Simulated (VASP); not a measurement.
# Tb2GeO (Immm) in VASP: single point with PBE

Aim: the single point of Tb2GeO with PBE.

All numbers are computed with VASP 6.6.1; they aren't measurements. Logs are shortened: lines on timing, memory, paths and dates and some standing lists are left out, and cuts for length are marked.

**1. The cell of the first run**

Symmetry: Immm, No. 71, orthorhombic system. The conventional cell has a = 4.679 Å, b = 6.639 Å, c = 7.617 Å, α = 90.00°, β = 90.00°, γ = 90.00°. Within 2.6 Å of Tb (site symmetry mm2) lie 1 O at 1.99 Å. Within 3.9 Å of Ge (site symmetry mmm) lie 8 Tb at 2.97 to 3.87 Å and 2 O at 3.32 Å. O (site symmetry mmm) has 2 Tb at 1.99 Å within 2.6 Å.

The cell was built from a structure type or drawn by symmetry, and may not be a known phase.

**2. Single point, PBE**

Input file INCAR:

```
ALGO = Normal ; EDIFF = 1E-6
ENCUT = 600 ; GGA = PE
GGA_COMPAT = F ; ISIF = 2
ISMEAR = 0 ; LASPH = T
LCHARG = F ; LMAXMIX = 6
LREAL = F ; LWAVE = F
NBANDS = 27 ; NELM = 200
PREC = Accurate ; SIGMA = 0.15
```

Input file KPOINTS:

```
k-points
0
Gamma
  4 4 4
```

Input file POSCAR:

```
Tb2GeO
1.0
   -2.3397196624      3.8082684634      3.3195348455
    2.3397196624     -3.8082684634      3.3195348455
    2.3397196624      3.8082684634     -3.3195348455
Tb Ge O
2 1 1
Direct
    0.2391757895      0.5000000000      0.7391757895
    0.7608242105      0.5000000000      0.2608242105
    0.0000000000      0.0000000000      0.0000000000
    0.5000000000      0.5000000000      0.0000000000
```

Potentials or basis: VASP PAW PBE potentials, release 64 (Tb_3, Ge_d, O), 4f in core.

Launch:

```bash
$ cat potpaw_PBE.64/Tb_3/POTCAR potpaw_PBE.64/Ge_d/POTCAR potpaw_PBE.64/O/POTCAR > POTCAR
$ mpirun -np 1 vasp_std > vasp.out
```

OUTCAR:

```text
EDIFF = 1E-6
   ENCUT = 600
   GGA = PE
   ISIF = 2
   ISMEAR = 0
   LASPH = T
   LREAL = F
   NELM = 200
   PREC = Accurate

 ion  position               nearest neighbor table
   1  0.239  0.500  0.739-   4 1.99   3 2.97   3 2.97   2 3.64
   2  0.761  0.500  0.261-   4 1.99   3 2.97   3 2.97   1 3.64
   3  0.000  0.000  0.000-   1 2.97   2 2.97   1 2.97   2 2.97
   4  0.500  0.500  0.000-   1 1.99   2 1.99

  LATTYP: Found a body centered orthorhombic cell.
 ALAT       =     4.6794393248
 B/A-ratio  =     1.4187746074
 C/A-ratio  =     1.6276601529

  Lattice vectors:

 A1 = (   2.3397196624,  -3.8082684634,  -3.3195348455)
 A2 = (  -2.3397196624,  -3.8082684634,   3.3195348455)
 A3 = (  -2.3397196624,   3.8082684634,  -3.3195348455)

Analysis of symmetry for initial positions (statically):
=====================================================================
 Subroutine PRICEL returns:
 Original cell was already a primitive cell.

 Routine SETGRP: Setting up the symmetry group for a
 body centered orthorhombic supercell.

 Subroutine GETGRP returns: Found  8 space group operations
 (whereof  8 operations were pure point group operations)
 out of a pool of  8 trial point group operations.

The static configuration has the point symmetry D_2h.

Analysis of symmetry for dynamics (positions and initial velocities):
=====================================================================
 Subroutine PRICEL returns:
 Original cell was already a primitive cell.

 Routine SETGRP: Setting up the symmetry group for a
 body centered orthorhombic supercell.

 Subroutine GETGRP returns: Found  8 space group operations
 (whereof  8 operations were pure point group operations)
 out of a pool of  8 trial point group operations.

The dynamic configuration has the point symmetry D_2h.

 Subroutine INISYM returns: Found  8 space group operations
 (whereof  8 operations are pure point group operations),
 and found     1 'primitive' translations

----------------------------------------------------------------------------------------

                                     Primitive cell

  volume of cell :     118.3119

  direct lattice vectors                    reciprocal lattice vectors
    -2.339719662  3.808268463  3.319534846     0.000000000  0.131293265  0.150623513
     2.339719662 -3.808268463  3.319534846     0.213700816  0.000000000  0.150623513
     2.339719662  3.808268463 -3.319534846     0.213700816  0.131293265  0.000000000

  length of vectors
     5.567450797  5.567450797  5.567450797     0.199813323  0.261448812  0.250810606

  position of ions in fractional coordinates (direct lattice)
     0.239175790  0.500000000  0.739175790
     0.760824210  0.500000000  0.260824210
     0.000000000  0.000000000  0.000000000
     0.500000000  0.500000000  0.000000000

  ion indices of the primitive-cell ions
   primitive index   ion index
                 1           1
                 2           2
                 3           3
                 4           4

----------------------------------------------------------------------------------------

 KPOINTS: k-points

Automatic generation of k-mesh.
 Grid dimensions read from file:
 generate k-points for:    4    4    4

 Generating k-lattice:

  Cartesian coordinates                     Fractional coordinates (reciprocal lattice)
     0.000000000  0.032823316  0.037655878     0.250000000  0.000000000 -0.000000000
     0.053425204  0.000000000  0.037655878     0.000000000  0.250000000 -0.000000000
     0.053425204  0.032823316  0.000000000     0.000000000  0.000000000  0.250000000

  Length of vectors
     0.049953331  0.065362203  0.062702651

  Shift w.r.t. Gamma in fractional coordinates (k-lattice)
     0.000000000  0.000000000  0.000000000

 Subroutine IBZKPT returns following result:
 ===========================================

 Found     18 irreducible k-points:

 Following reciprocal coordinates:
            Coordinates               Weight
  0.000000  0.000000  0.000000      1.000000
  0.250000 -0.000000  0.000000      4.000000
  0.500000 -0.000000  0.000000      2.000000
  0.000000  0.250000 -0.000000      4.000000
  0.250000  0.250000 -0.000000      8.000000
  0.500000  0.250000  0.000000      8.000000
[... 10 lines left out ...]
 -0.250000 -0.250000  0.250000      2.000000
  0.500000  0.500000  0.500000      1.000000
   k-points           NKPTS =     18   k-points in BZ     NKDIM =     18   number of bands    NBANDS=     27
   number of dos      NEDOS =    301   number of ions     NIONS =      4
   total plane-waves  NPLWV = 110592
   dimension x,y,z NGX =    48 NGY =   48 NGZ =   48
   dimension x,y,z NGXF=    96 NGYF=   96 NGZF=   96
   ions per type =               2   1   1
   NGX,Y,Z   is equivalent  to a cutoff of  14.33, 14.33, 14.33 a.u.
   NGXF,Y,Z  is equivalent  to a cutoff of  28.67, 28.67, 28.67 a.u.
 SYSTEM =  unknown system
   PREC   = accura    normal or accurate (medium, high low for compatibility)
   ISTART =      0    job   : 0-new  1-cont  2-samecut
   ICHARG =      2    charge: 1-file 2-atom 10-const
   ISPIN  =      1    spin polarized calculation?
   LNONCOLLINEAR =      F non collinear calculations
   LSORBIT =      F    spin-orbit coupling
   LASPH  =      T    aspherical Exc in radial PAW
   ENCUT  =  600.0 eV  44.10 Ry    6.64 a.u.  11.12 11.12 11.12*2*pi/ulx,y,z
   NELM   =    200;   NELMIN=  2; NELMDL= -5     # of ELM steps
   EDIFF  = 0.1E-05   stopping-criterion for ELM
   LREAL  =      F    real-space projection
   EDIFFG = 0.1E-04   stopping-criterion for IOM
   NSW    =      0    number of steps for IOM
   IBRION =     -1    ionic relax: 0-MD 1-quasi-New 2-CG
   NFREE  =      0    steps in history (QN), initial steepest desc. (CG)
   ISIF   =      2    stress and relaxation
   ISYM   =      2    0-nonsym 1-usesym 2-fastsym
   POTIM  = 0.5000    time-step for ionic-motion
   TEBEG  =    0.0;   TEEND  =   0.0 temperature during run
   PSTRESS=    0.0 pullay stress
   NELECT =      38.0000    total number of electrons
   NUPDOWN=      -1.0000    fix difference up-down
   EMIN   =  10.00;   EMAX   =-10.00  energy-range for DOS
   EFERMI =   0.00;   METHOD = LEGACY
   ISMEAR =     0;   SIGMA  =   0.15  broadening in eV -4-tet -1-fermi 0-gaus
   EFERMI_NEDOS =   21; number of points for ismear=-14 and -15
   IALGO  =     38    algorithm
   IMIX   =      4    mixing-type and parameters
     AMIX     =   0.40;   BMIX     =  1.00
     AMIX_MAG =   1.60;   BMIX_MAG =  1.00
  volume/ion in A,a.u.               =      29.58       199.60
  Fermi-wavevector in a.u.,A,eV,Ry     =   1.121140  2.118647 17.101908  1.256955
  Thomas-Fermi vector in A             =   2.257791
   LORBIT       =      0    0 simple, 1 ext, 2 COOP (PROOUT), +10 PAW based schemes
   GGA     = PE    functional components
   LHFCALC =     F    Hartree Fock is set to
   AEXX    =    0.0000 exact exchange contribution
   IVDW    =     0    specifies the selected vdW correction
   LEPSILON=     F    determine dielectric tensor
   LRPA    =     F    only Hartree local field effects (RPA)
 non-spin polarized calculation
 Gauss-broadening in eV      SIGMA  =   0.15
  energy-cutoff  :      600.00
  volume of cell :      118.31
 maximum number of plane-waves:      3971
 NGX is ok and might be reduce to    48
   NGX = 23   NGY = 23   NGZ = 23

 number of electron      37.9999999 magnetization

 Free energy of the ion-electron system (eV)
  ---------------------------------------------------
  ext. energy  EPLUGINS =         0.00000000
  ---------------------------------------------------
  free energy    TOTEN  =       -23.34310985 eV

  energy without entropy =      -23.33344870  energy(sigma->0) =      -23.33827927

 E-fermi :   2.2333     XC(G=0):  -8.7336

 val. band max:        2.2281451352   @ k =   0.5000   0.5000   0.5000
 cond. band min:       2.6305856938   @ k =   0.2500   0.2500   0.2500
 fundamental gap:      0.4024405586
 Fermi energy:         2.2333185957

 k-point     1 :       0.0000    0.0000    0.0000
  band No.  band energies     occupation
      1     -21.5622      2.00000
      2     -21.2659      2.00000
      3     -21.2555      2.00000
      4     -21.2484      2.00000
      5     -21.2168      2.00000
      6     -21.1385      2.00000
[... 19 lines left out ...]
     26       6.2787      0.00000
     27       6.3451      0.00000

 k-point     2 :       0.2500   -0.0000    0.0000
  band No.  band energies     occupation
      1     -21.5049      2.00000
      2     -21.2643      2.00000
      3     -21.2615      2.00000
      4     -21.2473      2.00000
      5     -21.2168      2.00000
      6     -21.1571      2.00000
[... 19 lines left out ...]
     26       6.1350      0.00000
     27       6.1505      0.00000

 k-point     3 :       0.5000   -0.0000    0.0000
  band No.  band energies     occupation
      1     -21.4209      2.00000
      2     -21.2840      2.00000
      3     -21.2624      2.00000
      4     -21.2463      2.00000
      5     -21.2167      2.00000
      6     -21.1851      2.00000
[... 19 lines left out ...]
     26       6.6419      0.00000
     27       6.7132      0.00000

 k-point     4 :       0.0000    0.2500   -0.0000
  band No.  band energies     occupation
      1     -21.5478      2.00000
      2     -21.2705      2.00000
      3     -21.2628      2.00000
      4     -21.2330      2.00000
      5     -21.2192      2.00000
      6     -21.1528      2.00000
[... 19 lines left out ...]
     26       6.3052      0.00000
     27       6.5149      0.00000

 k-point     5 :       0.2500    0.2500   -0.0000
  band No.  band energies     occupation
      1     -21.5027      2.00000
      2     -21.2798      2.00000
      3     -21.2612      2.00000
      4     -21.2202      2.00000
      5     -21.2186      2.00000
      6     -21.1585      2.00000
[... 19 lines left out ...]
     26       6.0250      0.00000
     27       6.5597      0.00000

 k-point     6 :       0.5000    0.2500    0.0000
  band No.  band energies     occupation
      1     -21.4488      2.00000
      2     -21.2861      2.00000
      3     -21.2616      2.00000
      4     -21.2193      2.00000
      5     -21.1903      2.00000
      6     -21.1755      2.00000
[... 264 lines left out ...]
      1     -21.4226      2.00000
      2     -21.2822      2.00000
      3     -21.2633      2.00000
      4     -21.2464      2.00000
      5     -21.2168      2.00000
      6     -21.1851      2.00000
[... 19 lines left out ...]
     26       6.5701      0.00000
     27       6.6698      0.00000

 k-point    16 :       0.5000   -0.2500    0.2500
  band No.  band energies     occupation
      1     -21.5092      2.00000
      2     -21.2704      2.00000
      3     -21.2615      2.00000
      4     -21.2442      2.00000
      5     -21.2167      2.00000
      6     -21.1600      2.00000
[... 19 lines left out ...]
     26       6.0530      0.00000
     27       6.5755      0.00000

 k-point    17 :      -0.2500   -0.2500    0.2500
  band No.  band energies     occupation
      1     -21.5664      2.00000
      2     -21.2625      2.00000
      3     -21.2617      2.00000
      4     -21.2452      2.00000
      5     -21.2168      2.00000
      6     -21.1427      2.00000
[... 19 lines left out ...]
     26       5.3612      0.00000
     27       5.4615      0.00000

 k-point    18 :       0.5000    0.5000    0.5000
  band No.  band energies     occupation
      1     -21.5723      2.00000
      2     -21.2666      2.00000
      3     -21.2604      2.00000
      4     -21.2422      2.00000
      5     -21.2167      2.00000
      6     -21.1458      2.00000
[... 19 lines left out ...]
     26       6.1585      0.00000
     27       6.4284      0.00000

------------------------ aborting loop because EDIFF is reached ----------------------------------------

  FORCE on cell =-STRESS in cart. coord.  units (eV):
  Direction    XX          YY          ZZ          XY          YZ          ZX
  --------------------------------------------------------------------------------------
  -------------------------------------------------------------------------------------
  Total        0.3169605      1.5253417     -0.1356780      0.0000000      0.0000000     -0.0000000
  in kB        4.2922705     20.6561371     -1.8373480      0.0000000      0.0000000     -0.0000000
  external PRESSURE =       7.7036865 kB  Pullay stress =       0.0000000 kB

 VOLUME and BASIS-vectors are now :
 -----------------------------------------------------------------------------
  energy-cutoff  :      600.00
  volume of cell :      118.31
      direct lattice vectors                 reciprocal lattice vectors
    -2.339719662  3.808268463  3.319534846     0.000000000  0.131293265  0.150623513
     2.339719662 -3.808268463  3.319534846     0.213700816  0.000000000  0.150623513
     2.339719662  3.808268463 -3.319534846     0.213700816  0.131293265  0.000000000

 POSITION                                       TOTAL-FORCE (eV/Angst)
 -----------------------------------------------------------------------------------
      2.33972      1.82169      0.00000        -0.000000     -0.231704     -0.000000
      0.00000      1.98658      3.31953        -0.000000      0.231704     -0.000000
      0.00000      0.00000      0.00000         0.000000     -0.000000      0.000000
      0.00000      0.00000      3.31953        -0.000000      0.000000     -0.000000
 -----------------------------------------------------------------------------------
    total drift:                               -0.000000      0.000000      0.000000

  FREE ENERGIE OF THE ION-ELECTRON SYSTEM (eV)
  ---------------------------------------------------
  free  energy   TOTEN  =       -23.3431098477 eV

  energy  without entropy=      -23.3334486970  energy(sigma->0) =      -23.33827927
```

It took 73 s on 1 thread of AMD EPYC 9R45 (Zen 5), shared host; peak memory 0.33 GiB.

Results:

```
Free energy            : -23.3431 eV
Pressure               : 0.8 GPa
Largest force          : 0.232 eV/Å
Band gap on the k mesh : zero (bands 19 and 20 overlap by 0.01 eV)
```

Forces in eV/Å, atoms in the order of the input:
```
Tb   0.000 -0.232  0.000
Tb   0.000  0.232  0.000
Ge   0.000  0.000  0.000
O    0.000  0.000  0.000
```

Caveat: the k points lie up to 0.39 Å⁻¹ apart; spin-orbit coupling is left out, which moves the levels of the heavy elements; the 4f electrons are frozen in the core, so they carry no moment and show no levels; the run has no spin polarisation.
